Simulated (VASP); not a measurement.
Here is a VASP 6.6.1 calculation.

Contents of INCAR:

```
ALGO = Normal ; EDIFF = 1E-6
ENCUT = 750 ; GGA = PS
GGA_COMPAT = False ; ISIF = 2
ISMEAR = 0 ; LASPH = True
LCHARG = False ; LREAL = False
LWAVE = False ; NBANDS = 43
NELM = 120 ; PREC = Accurate
SIGMA = 0.01
```

Contents of KPOINTS:

```
k-points
0
Gamma
  6 6 6
```

The input POSCAR:

```
LiTaO3
1.0
    2.5694762799      1.4834878202      4.5882932436
   -2.5694762799      1.4834878202      4.5882932436
    0.0000000000     -2.9669756454      4.5882932420
Li Ta O
2 2 6
Direct
    0.7275875599      0.7275875599      0.7275875599
    0.2275875599      0.2275875599      0.2275875599
    1.0008039023      1.0008039023      1.0008039023
    0.5008039023      0.5008039023      0.5008039023
    0.2675080954      0.6332935730      0.8797068694
    0.6332935730      0.8797068694      0.2675080954
    0.8797068694      0.2675080954      0.6332935730
    0.3797068694      0.1332935730      0.7675080954
    0.7675080954      0.3797068694      0.1332935730
    0.1332935730      0.7675080954      0.3797068694
```

Potentials or basis: VASP PAW PBE potentials, release 64 (Li_sv, Ta_pv, O).

Launch:

```bash
$ cat potpaw_PBE.64/Li_sv/POTCAR potpaw_PBE.64/Ta_pv/POTCAR potpaw_PBE.64/O/POTCAR > POTCAR
$ mpirun -np 1 vasp_std > vasp.out
```

**Question.** Estimate the largest force.

**Answer.** 0.147 eV/Å.

**Question.** What does it give for the pressure?

**Answer.** 1.3 GPa.

**Question.** Predict the band gap on the k mesh.

**Answer.** 3.53 eV (least direct gap 3.59 eV).

Stress tensor (GPa, compression positive):
```
1.70 0.00 0.00
0.00 1.70 0.00
0.00 0.00 0.38
```

Caveat: the cell differs from its parent crystal (atoms moved along the polar distortion); the PAW data sets were made with another functional, which shifts forces and pressure a little; spin-orbit coupling is left out, which moves the levels of the heavy elements. A k mesh can miss the band edges.

Timing: the PBEsol single point behind this (10 atoms in its input) took 10 min of wall time on one MPI rank of virtual AMD Turin. The host was shared with other jobs, which can slow a run.
